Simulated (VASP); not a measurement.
**SnP5: single point with PBE**

SnP5:

```
Sn P
1.0
     4.11380    0.00000    0.00000
     0.00000    4.11380    0.00000
     0.00000    0.00000    7.11757
Sn P
1 5
Direct
  0.00000 0.00000 0.50000
  0.50000 0.50000 0.83151
  0.50000 0.50000 0.16849
  0.50000 0.50000 0.50000
  0.00000 0.50000 0.00000
  0.50000 0.00000 0.00000
```

The cell was generated, and may not be a known phase.

```yaml
Program: VASP 6.6.1
Task: single point
Functional: PBE
Potentials_or_basis: VASP PAW PBE potentials, release 64 (Sn_d, P)
Cutoff: 500 eV
k_mesh: 4 × 4 × 2
Occupations: gaussian, width 0.1 eV
Spin: no spin polarisation
Dipole_correction: no
Further_INCAR_settings: ALGO = Normal; EDIFF = 1e-06; NBANDS = 28
```

```yaml
Pressure: -0.1 GPa
Largest_force: 0.009 eV/Å
Band_gap_on_the_k_mesh: zero (an odd number of electrons rules out a gap without spin polarisation)
```

Forces on the atoms (eV/Å):
```
Sn   0.000  0.000  0.000
P    0.000  0.000  0.009
P    0.000  0.000 -0.009
P    0.000  0.000  0.000
P    0.000  0.000  0.000
P    0.000  0.000  0.000
```

Stress tensor (GPa, compression positive):
```
-0.16  0.00  0.00
 0.00 -0.16  0.00
 0.00  0.00  0.11
```

Levels at points of the mesh, in eV from the Fermi level:
| k point | band 16 | band 17 | band 18 | band 19 | band 20 | band 21 | band 22 | band 23 |
| --- | --- | --- | --- | --- | --- | --- | --- | --- |
| (0.00, 0.00, 0.00) | -2.52 | -2.52 | -1.69 | -1.69 | -1.00 | -0.11 | 1.06 | 1.06 |
| (0.50, 0.00, 0.00) | -1.80 | -1.40 | -1.28 | -0.95 | 0.49 | 0.76 | 0.86 | 0.95 |
| (0.50, 0.50, 0.00) | -4.64 | -2.52 | -2.48 | 0.08 | 1.30 | 2.11 | 2.11 | 3.97 |
| (0.00, 0.00, 0.50) | -3.20 | -1.06 | -0.43 | -0.43 | 0.53 | 1.03 | 1.03 | 1.21 |
| (0.50, 0.00, 0.50) | -1.77 | -1.25 | -0.92 | -0.67 | 0.27 | 0.77 | 1.39 | 1.93 |
| (0.50, 0.50, 0.50) | -3.33 | -3.33 | 0.57 | 0.57 | 1.23 | 1.30 | 2.66 | 3.43 |

It took 18 s on 1 thread of Intel(R) Xeon(R) 6975P-C (Granite Rapids), on a shared host, peak memory 0.21 GiB.

Caveat: the k points lie up to 0.44 Å⁻¹ apart, too coarse for converged energies and pressures of a metal; spin-orbit coupling is left out, which moves the levels of the heavy elements; an odd number of electrons without spin polarisation forces a metal; a magnetic or distorted state may lie lower.
